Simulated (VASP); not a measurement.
# Ag in VASP: single point with PBEsol

Aim: the single point of Ag with PBEsol.

Everything below comes from runs of VASP 6.6.1. Logs are shortened: lines on timing, memory, paths and dates and some standing lists are left out, and cuts for length are marked.

## Step 1: The cell of the first run

The cell holds a slab with vacuum, 6 atoms: a = 2.869 Å, b = 2.869 Å, c = 28.696 Å, α = 90.00°, β = 90.00°, γ = 120.00°.

## Step 2: Single point, PBEsol

Input file INCAR:

```
PREC = Accurate ; ENCUT = 400
EDIFF = 1E-6 ; ISMEAR = 0
SIGMA = 0.1 ; LREAL = F
LASPH = T ; NELM = 120
ALGO = Normal ; ISIF = 2
LWAVE = F ; LCHARG = F
LDIPOL = T ; IDIPOL = 3
DIPOL = 0.5 0.5 0.499 ; GGA = PS
NBANDS = 42 ; GGA_COMPAT = F
NELMDL = -8
```

Input file KPOINTS:

```
regular mesh
0
Gamma
  12 12 1
```

Input file POSCAR:

```
Ag
1.0
    2.8687411791      0.0000000000      0.0000000000
   -1.4343705896      2.4844027380      0.0000000000
    0.0000000000      0.0000000000     28.6956358972
Ag
6
Direct
    0.0000000000      0.0000000000      0.2962122892
    0.6666666667      0.3333333333      0.3776874544
    0.3333333333      0.6666666667      0.4591626196
    0.6666666667      0.3333333333      0.5402805884
    0.3333333333      0.6666666667      0.6212317242
    0.0000000000      0.0000000000      0.7018594839
```

Potentials or basis: VASP PAW PBE potentials, release 64 (Ag).

Run with:

```sh
cat potpaw_PBE.64/Ag/POTCAR > POTCAR
mpirun -np 1 vasp_std > vasp.out
```

OUTCAR:

```text
PREC = Accurate
   ENCUT = 400
   EDIFF = 1E-6
   ISMEAR = 0
   LREAL = F
   LASPH = T
   NELM = 120
   ISIF = 2
   GGA = PS
   NELMDL = -8

 ion  position               nearest neighbor table
   1  0.000  0.000  0.296-   2 2.87   2 2.87   2 2.87
   2  0.667  0.333  0.378-   3 2.87   3 2.87   1 2.87   1 2.87   1 2.87   3 2.87
   3  0.333  0.667  0.459-   4 2.86   4 2.86   4 2.86   2 2.87   2 2.87   2 2.87
   4  0.667  0.333  0.540-   5 2.85   5 2.85   5 2.85   3 2.86   3 2.86   3 2.86
   5  0.333  0.667  0.621-   6 2.85   6 2.85   6 2.85   4 2.85   4 2.85   4 2.85
   6  0.000  0.000  0.702-   5 2.85   5 2.85   5 2.85

  LATTYP: Found a hexagonal cell.
 ALAT       =     2.8687411791
 C/A-ratio  =    10.0028667996

  Lattice vectors:

 A1 = (   2.8687411791,   0.0000000000,   0.0000000000)
 A2 = (  -1.4343705896,   2.4844027380,   0.0000000000)
 A3 = (   0.0000000000,   0.0000000000,  28.6956358972)

Analysis of symmetry for initial positions (statically):
=====================================================================
 Subroutine PRICEL returns:
 Original cell was already a primitive cell.

 Routine SETGRP: Setting up the symmetry group for a
 hexagonal supercell.

 Subroutine GETGRP returns: Found  6 space group operations
 (whereof  6 operations were pure point group operations)
 out of a pool of 24 trial point group operations.

The static configuration has the point symmetry C_3v.

Analysis of symmetry for dynamics (positions and initial velocities):
=====================================================================
 Subroutine PRICEL returns:
 Original cell was already a primitive cell.

 Routine SETGRP: Setting up the symmetry group for a
 hexagonal supercell.

 Subroutine GETGRP returns: Found  6 space group operations
 (whereof  6 operations were pure point group operations)
 out of a pool of 24 trial point group operations.

The dynamic configuration has the point symmetry C_3v.

 Subroutine INISYM returns: Found  6 space group operations
 (whereof  6 operations are pure point group operations),
 and found     1 'primitive' translations

----------------------------------------------------------------------------------------

                                     Primitive cell

  volume of cell :     204.5169

  direct lattice vectors                    reciprocal lattice vectors
     2.868741179  0.000000000  0.000000000     0.348584950  0.201255615  0.000000000
[... 99 lines left out ...]
   NELECT =      66.0000    total number of electrons
   NUPDOWN=      -1.0000    fix difference up-down
   EMIN   =  10.00;   EMAX   =-10.00  energy-range for DOS
   EFERMI =   0.00;   METHOD = LEGACY
   ISMEAR =     0;   SIGMA  =   0.10  broadening in eV -4-tet -1-fermi 0-gaus
   EFERMI_NEDOS =   21; number of points for ismear=-14 and -15
   IALGO  =     38    algorithm
   IMIX   =      4    mixing-type and parameters
     AMIX     =   0.40;   BMIX     =  1.00
     AMIX_MAG =   1.60;   BMIX_MAG =  1.00
  volume/ion in A,a.u.               =      34.09       230.02
  Fermi-wavevector in a.u.,A,eV,Ry     =   1.122914  2.121999 17.156066  1.260935
  Thomas-Fermi vector in A             =   2.259577
   LORBIT       =      0    0 simple, 1 ext, 2 COOP (PROOUT), +10 PAW based schemes
   GGA     = PS    functional components
   LHFCALC =     F    Hartree Fock is set to
   AEXX    =    0.0000 exact exchange contribution
   IVDW    =     0    specifies the selected vdW correction
   LEPSILON=     F    determine dielectric tensor
   LRPA    =     F    only Hartree local field effects (RPA)
 non-spin polarized calculation
 Gauss-broadening in eV      SIGMA  =   0.10
  energy-cutoff  :      400.00
  volume of cell :      204.52
 maximum number of plane-waves:      3765
 NGX is ok and might be reduce to    20

 dipolmoment           0.000000      0.000000      0.000110 electrons x Angstroem

 number of electron      66.0000001 magnetization

 dipolmoment           0.000000      0.000000     -0.000535 electrons x Angstroem

 Free energy of the ion-electron system (eV)
  ---------------------------------------------------
  ext. energy  EPLUGINS =         0.00000000
  ---------------------------------------------------
  free energy    TOTEN  =       -18.92506108 eV

  energy without entropy =      -18.91120560  energy(sigma->0) =      -18.91813334

 E-fermi :   1.8937     XC(G=0):  -6.7241

 val. band max:        1.8897790460   @ k =   0.5000   0.0000   0.0000
 cond. band min:       1.9203022947   @ k =   0.0000   0.0000   0.0000
 fundamental gap:      0.0305232487
 Fermi energy:         1.8936972560

 k-point     1 :       0.0000    0.0000    0.0000
  band No.  band energies     occupation
      1      -5.9294      2.00000
      2      -5.4141      2.00000
      3      -4.7601      2.00000
      4      -4.6026      2.00000
      5      -4.4451      2.00000
      6      -4.3884      2.00000
[... 844 lines left out ...]
     41       7.8070      0.00000
     42       8.0710      0.00000

------------------------ aborting loop because EDIFF is reached ----------------------------------------

 vacuum level on the upper side and lower side of the slab       (xc-potential included)        -0.278        -0.266

  FORCE on cell =-STRESS in cart. coord.  units (eV):
  Direction    XX          YY          ZZ          XY          YZ          ZX
  --------------------------------------------------------------------------------------
  -------------------------------------------------------------------------------------
  Total       -0.9953323     -0.9953323     -0.6351445      0.0000000      0.0000000      0.0000000
  in kB       -7.7973934     -7.7973934     -4.9756968      0.0000000      0.0000000      0.0000000
  external PRESSURE =      -6.8568278 kB  Pullay stress =       0.0000000 kB

 VOLUME and BASIS-vectors are now :
 -----------------------------------------------------------------------------
  energy-cutoff  :      400.00
  volume of cell :      204.52
      direct lattice vectors                 reciprocal lattice vectors
     2.868741179  0.000000000  0.000000000     0.348584950  0.201255615  0.000000000
    -1.434370590  2.484402738  0.000000000     0.000000000  0.402511229  0.000000000
     0.000000000  0.000000000 28.695635897     0.000000000  0.000000000  0.034848505

 POSITION                                       TOTAL-FORCE (eV/Angst)
 -----------------------------------------------------------------------------------
      0.00000      0.00000      8.50000         0.000000     -0.000000      0.082256
      1.43437      0.82813     10.83798         0.000000     -0.000000     -0.024461
     -0.00000      1.65627     13.17596        -0.000000      0.000000     -0.051895
      1.43437      0.82813     15.50370        -0.000000      0.000000      0.000086
     -0.00000      1.65627     17.82664         0.000000     -0.000000     -0.001057
      0.00000      0.00000     20.14030         0.000000     -0.000000     -0.004928
 -----------------------------------------------------------------------------------
    total drift:                                0.000000     -0.000000     -0.000183

  FREE ENERGIE OF THE ION-ELECTRON SYSTEM (eV)
  ---------------------------------------------------
  free  energy   TOTEN  =       -18.9250610775 eV

  energy  without entropy=      -18.9112056039  energy(sigma->0) =      -18.91813334

 vacuum level on the upper side and lower side of the slab         6.211         6.222
```

OSZICAR:

```text
N       E                     dE             d eps       ncg     rms          rms(c)
DAV:   1     0.374519987695E+03    0.37452E+03   -0.28026E+04  1614   0.115E+03
DAV:   2    -0.108126496875E+02   -0.38533E+03   -0.36734E+03  1726   0.284E+02
DAV:   3    -0.207751495317E+02   -0.99625E+01   -0.98407E+01  1786   0.485E+01
[... 21 lines left out ...]
DAV:  25    -0.189250513507E+02   -0.53777E-05   -0.52846E-07  1038   0.548E-03    0.259E-03
DAV:  26    -0.189250565344E+02   -0.51838E-05   -0.98119E-07  1064   0.795E-03    0.148E-03
DAV:  27    -0.189250590244E+02   -0.24900E-05   -0.11812E-07  1084   0.185E-03    0.102E-03
DAV:  28    -0.189250603019E+02   -0.12774E-05   -0.36118E-08  1068   0.786E-04    0.122E-03
DAV:  29    -0.189250610775E+02   -0.77568E-06   -0.51392E-08  1002   0.224E-03
   1 F= -.18925061E+02 E0= -.18918133E+02  d E =-.138555E-01
```

Run time: 3 min. Hardware: 1 thread of Intel Xeon (Emerald Rapids), shared host; peak memory 0.29 GiB.

Results:

- Free energy: -18.9251 eV
- Largest force: 0.082 eV/Å
- Band gap on the k mesh: zero (bands 33 and 34 overlap by 6.37 eV)

Forces in eV/Å, atoms in the order of the input:
```
Ag   0.000  0.000  0.082
Ag   0.000  0.000 -0.024
Ag   0.000  0.000 -0.052
Ag   0.000  0.000  0.000
Ag   0.000  0.000 -0.001
Ag   0.000  0.000 -0.005
```

Caveat: the PAW data sets were made with another functional, which shifts forces and pressure a little.

The gap in the log of VASP goes by the Fermi energy; the results here count the filled bands.